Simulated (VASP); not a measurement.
# MgO (rocksalt type) (Fm-3m) in VASP: further runs

Runs on MgO (rocksalt type). Level: PBE. Tasks: single point.

All numbers are computed with VASP 6.6.1; they aren't measurements. Logs are shortened: lines on timing, memory, paths and dates and some standing lists are left out, and cuts for length are marked.

## (1) The cell of the first run

The structure is cubic, space group Fm-3m (No. 225). The conventional cell has a = 4.254 Å, b = 4.254 Å, c = 4.254 Å, α = 90.00°, β = 90.00°, γ = 90.00°. Mg (site symmetry m-3m) has 6 O at 2.13 Å within 2.8 Å. O (site symmetry m-3m) has 6 Mg at 2.13 Å within 2.8 Å.

## (2) Single point, PBE

Contents of INCAR:

```
SYSTEM = MgO
PREC = Accurate ; ENCUT = 600
EDIFF = 1E-6 ; ISMEAR = -1
SIGMA = 0.02 ; LREAL = .False.
LASPH = .True. ; NELM = 120
ALGO = Normal ; ISIF = 2
LWAVE = .False. ; LCHARG = .True.
GGA = PE ; LELF = .True.
LVHAR = .True. ; NBANDS = 11
GGA_COMPAT = .False.
```

Contents of KPOINTS:

```
Automatic mesh
0
Gamma
  13 13 13
  0 0 0
```

Contents of POSCAR:

```
MgO
1.0
    0.0000000000      2.1269412140      2.1269412140
    2.1269412140      0.0000000000      2.1269412140
    2.1269412140      2.1269412140      0.0000000000
Mg O
1 1
Direct
    0.0000000000      0.0000000000      0.0000000000
    0.5000000000      0.5000000000      0.5000000000
```

Potentials or basis: VASP PAW PBE potentials, release 64 (Mg, O).

Started as:

```sh
cat potpaw_PBE.64/Mg/POTCAR potpaw_PBE.64/O/POTCAR > POTCAR
mpirun -np 1 vasp_std > vasp.out
```

OUTCAR:

```text
SYSTEM = MgO
   PREC = Accurate
   ENCUT = 600
   EDIFF = 1E-6
   ISMEAR = -1
   LREAL = .False.
   LASPH = .True.
   NELM = 120
   ISIF = 2
   GGA = PE

 ion  position               nearest neighbor table
   1  0.000  0.000  0.000-   2 2.13   2 2.13   2 2.13   2 2.13   2 2.13   2 2.13
   2  0.500  0.500  0.500-   1 2.13   1 2.13   1 2.13   1 2.13   1 2.13   1 2.13

  LATTYP: Found a face centered cubic cell.
 ALAT       =     4.2538824280

  Lattice vectors:

 A1 = (   0.0000000000,   2.1269412140,   2.1269412140)
 A2 = (   2.1269412140,   0.0000000000,   2.1269412140)
 A3 = (   2.1269412140,   2.1269412140,   0.0000000000)

Analysis of symmetry for initial positions (statically):
=====================================================================
 Subroutine PRICEL returns:
 Original cell was already a primitive cell.

 Routine SETGRP: Setting up the symmetry group for a
 face centered cubic supercell.

 Subroutine GETGRP returns: Found 48 space group operations
 (whereof 48 operations were pure point group operations)
 out of a pool of 48 trial point group operations.

The static configuration has the point symmetry O_h .

Analysis of symmetry for dynamics (positions and initial velocities):
=====================================================================
 Subroutine PRICEL returns:
 Original cell was already a primitive cell.

 Routine SETGRP: Setting up the symmetry group for a
 face centered cubic supercell.

 Subroutine GETGRP returns: Found 48 space group operations
 (whereof 48 operations were pure point group operations)
 out of a pool of 48 trial point group operations.

The dynamic configuration has the point symmetry O_h .

 Subroutine INISYM returns: Found 48 space group operations
 (whereof 48 operations are pure point group operations),
 and found     1 'primitive' translations

----------------------------------------------------------------------------------------

                                     Primitive cell

  volume of cell :      19.2440

  direct lattice vectors                    reciprocal lattice vectors
     0.000000000  2.126941214  2.126941214    -0.235079370  0.235079370  0.235079370
     2.126941214  0.000000000  2.126941214     0.235079370 -0.235079370  0.235079370
     2.126941214  2.126941214  0.000000000     0.235079370  0.235079370 -0.235079370

  length of vectors
     3.007949111  3.007949111  3.007949111     0.407169412  0.407169412  0.407169412

  position of ions in fractional coordinates (direct lattice)
     0.000000000  0.000000000  0.000000000
     0.500000000  0.500000000  0.500000000

  ion indices of the primitive-cell ions
   primitive index   ion index
                 1           1
                 2           2

----------------------------------------------------------------------------------------

 KPOINTS: Automatic mesh

Automatic generation of k-mesh.
 Grid dimensions read from file:
 generate k-points for:   13   13   13

 Generating k-lattice:

  Cartesian coordinates                     Fractional coordinates (reciprocal lattice)
    -0.018083028  0.018083028  0.018083028     0.076923077  0.000000000  0.000000000
     0.018083028 -0.018083028  0.018083028     0.000000000  0.076923077  0.000000000
     0.018083028  0.018083028 -0.018083028     0.000000000  0.000000000  0.076923077

  Length of vectors
     0.031320724  0.031320724  0.031320724

  Shift w.r.t. Gamma in fractional coordinates (k-lattice)
     0.000000000  0.000000000  0.000000000

 Subroutine IBZKPT returns following result:
 ===========================================

 Found     84 irreducible k-points:

 Following reciprocal coordinates:
            Coordinates               Weight
  0.000000  0.000000  0.000000      1.000000
  0.076923  0.000000  0.000000      8.000000
  0.153846  0.000000  0.000000      8.000000
  0.230769  0.000000  0.000000      8.000000
  0.307692  0.000000  0.000000      8.000000
  0.384615  0.000000  0.000000      8.000000
[... 16 lines left out ...]
  0.384615  0.153846  0.000000     24.000000
  0.461538  0.153846  0.000000     24.000000
 [... further k-points ...]
   k-points           NKPTS =     84   k-points in BZ     NKDIM =     84   number of bands    NBANDS=     11
   number of dos      NEDOS =    301   number of ions     NIONS =      2
   total plane-waves  NPLWV =  13824
   dimension x,y,z NGX =    24 NGY =   24 NGZ =   24
   dimension x,y,z NGXF=    48 NGYF=   48 NGZF=   48
   ions per type =               1   1
   NGX,Y,Z   is equivalent  to a cutoff of  13.26, 13.26, 13.26 a.u.
   NGXF,Y,Z  is equivalent  to a cutoff of  26.53, 26.53, 26.53 a.u.
 SYSTEM =  MgO
   PREC   = accura    normal or accurate (medium, high low for compatibility)
   ISTART =      0    job   : 0-new  1-cont  2-samecut
   ICHARG =      2    charge: 1-file 2-atom 10-const
   ISPIN  =      1    spin polarized calculation?
   LNONCOLLINEAR =      F non collinear calculations
   LSORBIT =      F    spin-orbit coupling
   LASPH  =      T    aspherical Exc in radial PAW
   ENCUT  =  600.0 eV  44.10 Ry    6.64 a.u.   6.01  6.01  6.01*2*pi/ulx,y,z
   NELM   =    120;   NELMIN=  2; NELMDL= -5     # of ELM steps
   EDIFF  = 0.1E-05   stopping-criterion for ELM
   LREAL  =      F    real-space projection
   EDIFFG = 0.1E-04   stopping-criterion for IOM
   NSW    =      0    number of steps for IOM
   IBRION =     -1    ionic relax: 0-MD 1-quasi-New 2-CG
   NFREE  =      0    steps in history (QN), initial steepest desc. (CG)
   ISIF   =      2    stress and relaxation
   ISYM   =      2    0-nonsym 1-usesym 2-fastsym
   POTIM  = 0.5000    time-step for ionic-motion
   TEBEG  =    0.0;   TEEND  =   0.0 temperature during run
   PSTRESS=    0.0 pullay stress
   NELECT =       8.0000    total number of electrons
   NUPDOWN=      -1.0000    fix difference up-down
   EMIN   =  10.00;   EMAX   =-10.00  energy-range for DOS
   EFERMI =   0.00;   METHOD = LEGACY
   ISMEAR =    -1;   SIGMA  =   0.02  broadening in eV -4-tet -1-fermi 0-gaus
   EFERMI_NEDOS =   21; number of points for ismear=-14 and -15
   IALGO  =     38    algorithm
   IMIX   =      4    mixing-type and parameters
     AMIX     =   0.40;   BMIX     =  1.00
     AMIX_MAG =   1.60;   BMIX_MAG =  1.00
  volume/ion in A,a.u.               =       9.62        64.93
  Fermi-wavevector in a.u.,A,eV,Ry     =   1.221817  2.308899 20.311263  1.492836
  Thomas-Fermi vector in A             =   2.356985
   LORBIT       =      0    0 simple, 1 ext, 2 COOP (PROOUT), +10 PAW based schemes
   GGA     = PE    functional components
   LHFCALC =     F    Hartree Fock is set to
   AEXX    =    0.0000 exact exchange contribution
   IVDW    =     0    specifies the selected vdW correction
   LEPSILON=     F    determine dielectric tensor
   LRPA    =     F    only Hartree local field effects (RPA)
 non-spin polarized calculation
  energy-cutoff  :      600.00
  volume of cell :       19.24
 maximum number of plane-waves:       654
   NGX = 13   NGY = 13   NGZ = 13

 number of electron       8.0000004 magnetization

 Free energy of the ion-electron system (eV)
  ---------------------------------------------------
  ext. energy  EPLUGINS =         0.00000000
  ---------------------------------------------------
  free energy    TOTEN  =       -11.91485687 eV

  energy without entropy =      -11.91485687  energy(sigma->0) =      -11.91485687

 E-fermi :   3.4613     XC(G=0): -10.9391

 val. band max:        2.9662043295   @ k =   0.0000   0.0000   0.0000
 cond. band min:       7.4103750083   @ k =   0.0000   0.0000   0.0000
 fundamental gap:      4.4441706787
 Fermi energy:         3.4612822487

 k-point     1 :       0.0000    0.0000    0.0000
  band No.  band energies     occupation
      1     -14.1473      2.00000
      2       2.9662      2.00000
      3       2.9662      2.00000
      4       2.9662      2.00000
      5       7.4104      0.00000
      6      18.5996      0.00000
      7      18.5996      0.00000
      8      18.5996      0.00000
      9      22.4370      0.00000
     10      24.1793      0.00000
     11      24.1793      0.00000

 k-point     2 :       0.0769    0.0000    0.0000
  band No.  band energies     occupation
      1     -14.0874      2.00000
      2       2.5617      2.00000
      3       2.9278      2.00000
      4       2.9278      2.00000
      5       7.8076      0.00000
      6      17.7568      0.00000
      7      18.7393      0.00000
      8      18.7393      0.00000
      9      23.5305      0.00000
     10      23.6482      0.00000
     11      23.6482      0.00000

 k-point     3 :       0.1538    0.0000    0.0000
  band No.  band energies     occupation
      1     -13.9168      2.00000
      2       1.6506      2.00000
      3       2.8230      2.00000
      4       2.8230      2.00000
      5       8.6791      0.00000
      6      16.4657      0.00000
      7      19.0785      0.00000
      8      19.0785      0.00000
      9      22.9248      0.00000
     10      22.9248      0.00000
     11      24.7766      0.00000

 k-point     4 :       0.2308    0.0000    0.0000
  band No.  band energies     occupation
      1     -13.6628      2.00000
      2       0.6151      2.00000
      3       2.6804      2.00000
      4       2.6804      2.00000
      5       9.5891      0.00000
      6      15.5123      0.00000
      7      19.3534      0.00000
      8      19.3534      0.00000
      9      22.7103      0.00000
     10      22.7103      0.00000
     11      24.5954      0.00000

 k-point     5 :       0.3077    0.0000    0.0000
  band No.  band energies     occupation
      1     -13.3729      2.00000
      2      -0.3380      2.00000
      3       2.5349      2.00000
      4       2.5349      2.00000
      5      10.2563      0.00000
      6      15.0727      0.00000
      7      19.3206      0.00000
      8      19.3206      0.00000
      9      23.2420      0.00000
     10      23.2420      0.00000
     11      24.0869      0.00000
[... 211 lines left out ...]
 k-point    21 :       0.2308    0.1538    0.0000
  band No.  band energies     occupation
      1     -13.6612      2.00000
      2       0.9269      2.00000
      3       2.4820      2.00000
      4       2.4889      2.00000
      5       9.8537      0.00000
      6      15.0579      0.00000
      7      19.1543      0.00000
      8      19.5917      0.00000
      9      20.2011      0.00000
     10      24.9636      0.00000
     11      27.3418      0.00000

 k-point    22 :       0.3077    0.1538    0.0000
  band No.  band energies     occupation
      1     -13.4156      2.00000
      2       0.1732      2.00000
      3       2.2586      2.00000
      4       2.3436      2.00000
      5      10.6679      0.00000
      6      14.5473      0.00000
      7      18.3199      0.00000
      8      19.7630      0.00000
      9      20.8593      0.00000
     10      25.0920      0.00000
     11      27.0642      0.00000

 k-point    23 :       0.3846    0.1538    0.0000
  band No.  band energies     occupation
      1     -13.1587      2.00000
      2      -0.5108      2.00000
      3       1.9977      2.00000
      4       2.2353      2.00000
      5      11.2746      0.00000
      6      14.4896      0.00000
      7      17.6385      0.00000
      8      19.7243      0.00000
      9      21.6731      0.00000
     10      25.5359      0.00000
     11      26.7724      0.00000

 k-point    24 :       0.4615    0.1538    0.0000
  band No.  band energies     occupation
      1     -12.9534      2.00000
      2      -1.0006      2.00000
      3       1.7604      2.00000
      4       2.1853      2.00000
      5      11.5617      0.00000
      6      14.7816      0.00000
      7      17.2114      0.00000
      8      19.5881      0.00000
      9      22.4374      0.00000
     10      25.9010      0.00000
     11      26.5523      0.00000

 [... further k-points ...]

------------------------ aborting loop because EDIFF is reached ----------------------------------------

  FORCE on cell =-STRESS in cart. coord.  units (eV):
  Direction    XX          YY          ZZ          XY          YZ          ZX
  --------------------------------------------------------------------------------------
  -------------------------------------------------------------------------------------
  Total       -0.1247108     -0.1247108     -0.1247108      0.0000000      0.0000000      0.0000000
  in kB      -10.3828848    -10.3828848    -10.3828848      0.0000000      0.0000000      0.0000000
  external PRESSURE =     -10.3828848 kB  Pullay stress =       0.0000000 kB

 VOLUME and BASIS-vectors are now :
 -----------------------------------------------------------------------------
  energy-cutoff  :      600.00
  volume of cell :       19.24
      direct lattice vectors                 reciprocal lattice vectors
     0.000000000  2.126941214  2.126941214    -0.235079370  0.235079370  0.235079370
     2.126941214  0.000000000  2.126941214     0.235079370 -0.235079370  0.235079370
     2.126941214  2.126941214  0.000000000     0.235079370  0.235079370 -0.235079370

 POSITION                                       TOTAL-FORCE (eV/Angst)
 -----------------------------------------------------------------------------------
      0.00000      0.00000      0.00000        -0.000000     -0.000000     -0.000000
      2.12694      2.12694      2.12694         0.000000      0.000000      0.000000
 -----------------------------------------------------------------------------------
    total drift:                               -0.000000     -0.000000      0.000000

  FREE ENERGIE OF THE ION-ELECTRON SYSTEM (eV)
  ---------------------------------------------------
  free  energy   TOTEN  =       -11.9148568740 eV

  energy  without entropy=      -11.9148568740  energy(sigma->0) =      -11.91485687
```

Wall time 14 s (1 thread of Intel Xeon 8481C, shared host); peak memory 0.15 GiB.

What came out:

* Free energy: -11.9149 eV
* Pressure: -1.0 GPa
* Band gap on the k mesh: 4.44 eV

Caveat: an odd mesh through Γ misses points on the zone boundary, where band edges can lie.

## (3) Single point, PBE, collinear spin, ferromagnetic start

Contents of INCAR:

```
SYSTEM = MgO
ALGO = Normal
EDIFF = 1E-6
ENCUT = 600
GGA = PE
GGA_COMPAT = .FALSE.
ISIF = 2
ISMEAR = -1
ISPIN = 2
LASPH = .TRUE.
LCHARG = .FALSE.
LORBIT = 11
LREAL = .FALSE.
LWAVE = .FALSE.
MAGMOM = 2 2 1 3
NBANDS = 20
NELM = 200
PREC = Accurate
SIGMA = 0.02
```

Contents of KPOINTS:

```
k-points
0
G
  10 10 7
  0 0 0
```

Contents of POSCAR:

```
MgO
1.0
    2.1269412140      2.1269412140      0.0000000000
   -2.1269412140      2.1269412140      0.0000000000
    0.0000000000      0.0000000000      4.2538824280
Mg O
2 2
Direct
    0.0000000000      0.0000000000      0.0000000000
    0.5000000000      0.5000000000      0.5000000000
    0.5000000000      0.5000000000      0.0000000000
    0.0000000000      0.0000000000      0.5000000000
```

Potentials or basis: VASP PAW PBE potentials, release 64 (Mg, O).

Started as:

```sh
cat potpaw_PBE.64/Mg/POTCAR potpaw_PBE.64/O/POTCAR > POTCAR
mpirun -np 1 vasp_std > vasp.out
```

Run time: 82 s. Hardware: 1 thread of Intel Xeon 8481C, shared host; peak memory 0.25 GiB.

The run converged. Its results:

- Free energy: -23.8297 eV
- Pressure: -1.0 GPa
- Band gap on the k mesh: 4.44 eV
- Net moment: 0.00 μB per cell
- Valence electrons inside the program's atomic spheres: Mg 0.39; O 5.08

Levels at points of the mesh, in eV from the valence-band top:
Spin up:
```tsv
k point	band 4	band 5	band 6	band 7	band 8	band 9	band 10	band 11	band 12	band 13
(0.00, 0.00, 0.00)	-1.31	-1.31	0.00	0.00	0.00	4.44	9.09	9.65	12.79	15.63
(0.50, 0.00, 0.00)	-3.41	-1.93	-1.93	-0.62	-0.62	9.21	9.21	11.60	11.60	13.68
(0.50, 0.50, 0.00)	-3.96	-1.31	-1.31	-1.31	-1.31	9.09	9.09	9.65	9.65	12.79
```
Spin down:
```csv
k point,band 6,band 7,band 8,band 9,band 10,band 11
"(0.00, 0.00, 0.00)",0.00,0.00,0.00,4.44,9.09,9.65
"(0.50, 0.00, 0.00)",-1.93,-0.62,-0.62,9.21,9.21,11.60
"(0.50, 0.50, 0.00)",-1.31,-1.31,-1.31,9.09,9.09,9.65
```
